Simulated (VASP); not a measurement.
# KF (Fm-3m) in VASP: single point with HSE06

Aim: the single point of KF with HSE06.

Everything below comes from runs of VASP 6.6.1. Logs are shortened: lines on timing, memory, paths and dates and some standing lists are left out, and cuts for length are marked.

## (1) The cell of the first run

Symmetry: Fm-3m, No. 225, cubic system. Conventional cell: a = 5.306 Å, b = 5.306 Å, c = 5.306 Å, α = 90.00°, β = 90.00°, γ = 90.00°. Within 3.5 Å of K (site symmetry m-3m) lie 6 F at 2.65 Å. Within 3.5 Å of F (site symmetry m-3m) lie 6 K at 2.65 Å.

## (2) Single point, HSE06

Contents of POSCAR:

```
KF
1.0
    0.0000000000      2.6529820000      2.6529820000
    2.6529820000      0.0000000000      2.6529820000
    2.6529820000      2.6529820000      0.0000000000
K F
1 1
Direct
    0.0000000000      0.0000000000      0.0000000000
    0.5000000000      0.5000000000      0.5000000000
```

Contents of INCAR.step1:

```
SYSTEM = KF
PREC     = Accurate       ! precision mode
ENCUT    = 520            ! plane-wave cutoff, eV
EDIFF    = 1E-5           ! SCF threshold, eV
ISMEAR   = -1             ! smearing method
SIGMA    = 0.05           ! smearing width, eV
LREAL    = .False.        ! projectors in reciprocal space
LASPH    = .True.         ! aspherical terms in the spheres
NELM     = 80             ! most SCF steps
ALGO     = Normal         ! electronic algorithm
ISIF     = 2              ! what is computed and relaxed
LWAVE    = .True.         ! write WAVECAR
GGA      = PE             ! functional
NBANDS   = 15             ! bands
KPAR     = 2
```

Contents of INCAR.step2:

```
SYSTEM = KF
PREC     = Accurate       ! precision mode
ENCUT    = 520            ! plane-wave cutoff, eV
EDIFF    = 1E-6           ! SCF threshold, eV
ISMEAR   = -1             ! smearing method
SIGMA    = 0.05           ! smearing width, eV
LREAL    = .False.        ! projectors in reciprocal space
LASPH    = .True.         ! aspherical terms in the spheres
NELM     = 80             ! most SCF steps
ALGO     = Normal         ! electronic algorithm
ISIF     = 2              ! what is computed and relaxed
LWAVE    = .False.        ! write WAVECAR
LCHARG   = .True.         ! write CHGCAR
GGA      = PE             ! functional
LHFCALC  = .True.         ! exact exchange
HFSCREEN = 0.2079         ! screening, 1/A
PRECFOCK = Normal       
LVHAR    = .True.       
ISTART   = 1            
NBANDS   = 15             ! bands
KPAR     = 2
```

Contents of KPOINTS:

```
Automatic mesh
0
Gamma
  8 8 8
  0 0 0
```

Potentials or basis: VASP PAW PBE potentials, release 64 (K_sv, F).

Started as:

```bash
> cat potpaw_PBE.64/K_sv/POTCAR potpaw_PBE.64/F/POTCAR > POTCAR
> cp INCAR.step1 INCAR
> mpirun -np 2 vasp_std > vasp.out
> cp INCAR.step2 INCAR
> mpirun -np 2 vasp_std > vasp.out
```

OUTCAR:

```text
SYSTEM = KF
   PREC = Accurate
   ENCUT = 520
   EDIFF = 1E-6
   ISMEAR = -1
   LREAL = .False.
   LASPH = .True.
   NELM = 80
   ISIF = 2
   GGA = PE
   LHFCALC = .True.
   HFSCREEN = 0.2079
   PRECFOCK = Normal
   ISTART = 1

 ion  position               nearest neighbor table
   1  0.000  0.000  0.000-   2 2.65   2 2.65   2 2.65   2 2.65   2 2.65   2 2.65
   2  0.500  0.500  0.500-   1 2.65   1 2.65   1 2.65   1 2.65   1 2.65   1 2.65

  LATTYP: Found a face centered cubic cell.
 ALAT       =     5.3059640000

  Lattice vectors:

 A1 = (   0.0000000000,   2.6529820000,   2.6529820000)
 A2 = (   2.6529820000,   0.0000000000,   2.6529820000)
 A3 = (   2.6529820000,   2.6529820000,   0.0000000000)

Analysis of symmetry for initial positions (statically):
=====================================================================
 Subroutine PRICEL returns:
 Original cell was already a primitive cell.

 Routine SETGRP: Setting up the symmetry group for a
 face centered cubic supercell.

 Subroutine GETGRP returns: Found 48 space group operations
 (whereof 48 operations were pure point group operations)
 out of a pool of 48 trial point group operations.

The static configuration has the point symmetry O_h .

Analysis of symmetry for dynamics (positions and initial velocities):
=====================================================================
 Subroutine PRICEL returns:
 Original cell was already a primitive cell.

 Routine SETGRP: Setting up the symmetry group for a
 face centered cubic supercell.

 Subroutine GETGRP returns: Found 48 space group operations
 (whereof 48 operations were pure point group operations)
 out of a pool of 48 trial point group operations.

The dynamic configuration has the point symmetry O_h .

 Subroutine INISYM returns: Found 48 space group operations
 (whereof 48 operations are pure point group operations),
 and found     1 'primitive' translations

----------------------------------------------------------------------------------------

                                     Primitive cell

  volume of cell :      37.3450

  direct lattice vectors                    reciprocal lattice vectors
     0.000000000  2.652982000  2.652982000    -0.188467166  0.188467166  0.188467166
     2.652982000  0.000000000  2.652982000     0.188467166 -0.188467166  0.188467166
     2.652982000  2.652982000  0.000000000     0.188467166  0.188467166 -0.188467166

  length of vectors
[... 94 lines left out ...]
   NUPDOWN=      -1.0000    fix difference up-down
   EMIN   =  10.00;   EMAX   =-10.00  energy-range for DOS
   EFERMI =   0.00;   METHOD = LEGACY
   ISMEAR =    -1;   SIGMA  =   0.05  broadening in eV -4-tet -1-fermi 0-gaus
   EFERMI_NEDOS =   21; number of points for ismear=-14 and -15
   IALGO  =     38    algorithm
   IMIX   =      1    mixing-type and parameters
     AMIX     =   0.40;   BMIX     =  1.00
     AMIX_MAG =   1.60;   BMIX_MAG =  1.00
  volume/ion in A,a.u.               =      18.67       126.01
  Fermi-wavevector in a.u.,A,eV,Ry     =   1.234157  2.332219 20.723636  1.523144
  Thomas-Fermi vector in A             =   2.368859
   LORBIT       =      0    0 simple, 1 ext, 2 COOP (PROOUT), +10 PAW based schemes
   GGA     = PE    functional components
   LHFCALC =     T    Hartree Fock is set to
   PRECFOCK=normal    Normal, Fast or Accurate (Low or Medium for compatibility)
   ENCUT4O =  -1.0   cutoff for four orbital integrals eV
   NKREDX  =     1    reduce k-point grid by
   NKREDY  =     1    reduce k-point grid by
   NKREDZ  =     1    reduce k-point grid by
   AEXX    =    0.2500 exact exchange contribution
   HFSCREEN=    0.2079 screening length (either q_TF or 0.3 A-1)
   HFSCREENC=   0.2079 screening length for correlation (either q_TF or 0.3 A-1)
   ENCUTFOCK=  -1.0 apply spherical cutoff to Coloumb kernel
   IVDW    =     0    specifies the selected vdW correction
   LEPSILON=     F    determine dielectric tensor
   LRPA    =     F    only Hartree local field effects (RPA)
 non-spin polarized calculation
  energy-cutoff  :      520.00
  volume of cell :       37.35
 maximum number of plane-waves:      1036
  NGX = 24; NGY = 24; NGZ = 24

 number of electron      16.0000013 magnetization

 Free energy of the ion-electron system (eV)
  ---------------------------------------------------
  ext. energy  EPLUGINS =         0.00000000
  ---------------------------------------------------
  free energy    TOTEN  =        -9.95968467 eV

  energy without entropy =       -9.95968467  energy(sigma->0) =       -9.95968467

 E-fermi :  -3.2025     XC(G=0):  -7.0180

 val. band max:       -4.3384257944   @ k =   0.0000   0.0000   0.0000
 cond. band min:       3.9444674298   @ k =   0.0000   0.0000   0.0000
 fundamental gap:      8.2828932242
 Fermi energy:        -3.2025206811

 k-point     1 :       0.0000    0.0000    0.0000
  band No.  band energies     occupation
      1     -31.9206      2.00000
      2     -24.5492      2.00000
      3     -13.7959      2.00000
      4     -13.7959      2.00000
      5     -13.7959      2.00000
      6      -4.3384      2.00000
      7      -4.3384      2.00000
      8      -4.3384      2.00000
      9       3.9445      0.00000
     10       8.7388      0.00000
     11       8.7388      0.00000
     12       8.7388      0.00000
     13      10.6069      0.00000
     14      10.6069      0.00000
[... 401 lines left out ...]
      2     -24.6268      2.00000
      3     -14.1421      2.00000
      4     -14.0336      2.00000
      5     -13.8683      2.00000
      6      -4.9192      2.00000
      7      -4.6262      2.00000
      8      -4.5945      2.00000
      9       7.3032      0.00000
     10       8.0023      0.00000
     11       9.8917      0.00000
     12      11.0211      0.00000
     13      12.4146      0.00000
     14      13.4506      0.00000
     15      13.6198      0.00000

 [... further k-points ...]
[... 5 lines left out ...]
  --------------------------------------------------------------------------------------
  -------------------------------------------------------------------------------------
  Total        0.3171544      0.3171544      0.3171544     -0.0000000      0.0000000      0.0000000
  in kB       13.6065607     13.6065607     13.6065607     -0.0000000      0.0000000      0.0000000
  external PRESSURE =      13.6065607 kB  Pullay stress =       0.0000000 kB

 VOLUME and BASIS-vectors are now :
 -----------------------------------------------------------------------------
  energy-cutoff  :      520.00
  volume of cell :       37.35
      direct lattice vectors                 reciprocal lattice vectors
     0.000000000  2.652982000  2.652982000    -0.188467166  0.188467166  0.188467166
     2.652982000  0.000000000  2.652982000     0.188467166 -0.188467166  0.188467166
     2.652982000  2.652982000  0.000000000     0.188467166  0.188467166 -0.188467166

 POSITION                                       TOTAL-FORCE (eV/Angst)
 -----------------------------------------------------------------------------------
      0.00000      0.00000      0.00000         0.000000      0.000000      0.000000
      2.65298      2.65298      2.65298         0.000000     -0.000000     -0.000000
 -----------------------------------------------------------------------------------
    total drift:                               -0.000000     -0.000000     -0.000000

  FREE ENERGIE OF THE ION-ELECTRON SYSTEM (eV)
  ---------------------------------------------------
  free  energy   TOTEN  =        -9.9596846708 eV

  energy  without entropy=       -9.9596846707  energy(sigma->0) =       -9.95968467
```

OSZICAR.step1:

```text
N       E                     dE             d eps       ncg     rms          rms(c)
DAV:   1     0.107059929194E+03    0.10706E+03   -0.82718E+03   870   0.103E+03
DAV:   2    -0.521519381212E+01   -0.11228E+03   -0.10320E+03  1164   0.282E+02
DAV:   3    -0.942486073021E+01   -0.42097E+01   -0.41949E+01  1153   0.489E+01
DAV:   4    -0.953579828472E+01   -0.11094E+00   -0.11093E+00  1177   0.747E+00
DAV:   5    -0.953793266932E+01   -0.21344E-02   -0.21344E-02  1172   0.808E-01    0.636E+00
DAV:   6    -0.830937301003E+01    0.12286E+01   -0.34668E+00   905   0.150E+01    0.415E+00
DAV:   7    -0.828143292742E+01    0.27940E-01   -0.66253E-02  1087   0.224E+00    0.233E+00
DAV:   8    -0.827784879350E+01    0.35841E-02   -0.49939E-02   947   0.222E+00    0.192E-01
DAV:   9    -0.827937500493E+01   -0.15262E-02   -0.38304E-03  1101   0.514E-01    0.124E-01
DAV:  10    -0.827992574457E+01   -0.55074E-03   -0.46515E-04   919   0.188E-01    0.599E-02
DAV:  11    -0.828004918786E+01   -0.12344E-03   -0.12596E-04   905   0.949E-02    0.198E-02
DAV:  12    -0.828004765903E+01    0.15288E-05   -0.12925E-05  1031   0.366E-02
   1 F= -.82800477E+01 E0= -.82800477E+01  d E =-.316143E-10
```

Wall time 86 min (2 MPI ranks of Intel Xeon Platinum 8259CL at 2.50GHz (Skylake/Cascade Lake), shared host); peak memory 0.29 GiB.

Results:

```
Free energy            : -9.9597 eV
Pressure               : 1.4 GPa
Band gap on the k mesh : 8.28 eV
```

Caveat: the PAW data sets were made with another functional, which shifts forces and pressure a little.
